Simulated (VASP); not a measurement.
Here is a VASP 6.6.1 calculation.

The input INCAR:

```
  PREC = Accurate
  ENCUT = 520
  EDIFF = 1E-6
  ISMEAR = 0
  SIGMA = 0.1
  LREAL = F
  LASPH = T
  NELM = 150
  ALGO = Normal
  ISIF = 2
  LWAVE = F
  LCHARG = F
  ISPIN = 2
  MAGMOM = 0.7 0.7 0.7
  LORBIT = 11
  LMAXMIX = 4
  GGA = CA
  NBANDS = 26
  KPAR = 2
```

KPOINTS

```
regular mesh
0
Gamma
  6 6 42
```

The input POSCAR:

```
Ni
1.0
    6.0315509740      0.0000000000      0.0000000000
   -1.5078877435      6.0675446493      0.0000000000
    1.3570989691      1.8202633948      0.7993899673
Ni
3
Direct
    0.3333333333      0.6666666667      0.0000000000
    0.6666666667      0.3333333333      0.0000000000
    0.0000000000      0.0000000000      0.0000000000
```

Potentials or basis: VASP PAW LDA potentials, release 64 (Ni).

Command:

```sh
$ cat potpaw_LDA.64/Ni/POTCAR > POTCAR
$ mpirun -np 2 vasp_std > vasp.out
```

Estimate the net moment.

1.66 μB per cell.

Predict the site moments.

Ni +0.55 μB.

Stress tensor (GPa, compression positive):
```
20.26  0.93 -0.59
 0.93  5.40  0.40
-0.59  0.40 -0.34
```

Caveat: the stress differs along the axes, from -0 to 20 GPa.

The LDA single point behind this (3 atoms in its input) needed 5.3 min of wall time on 2 MPI ranks of Intel Xeon 6975P-C (Granite Rapids). The host was shared with other jobs, which can slow a run.
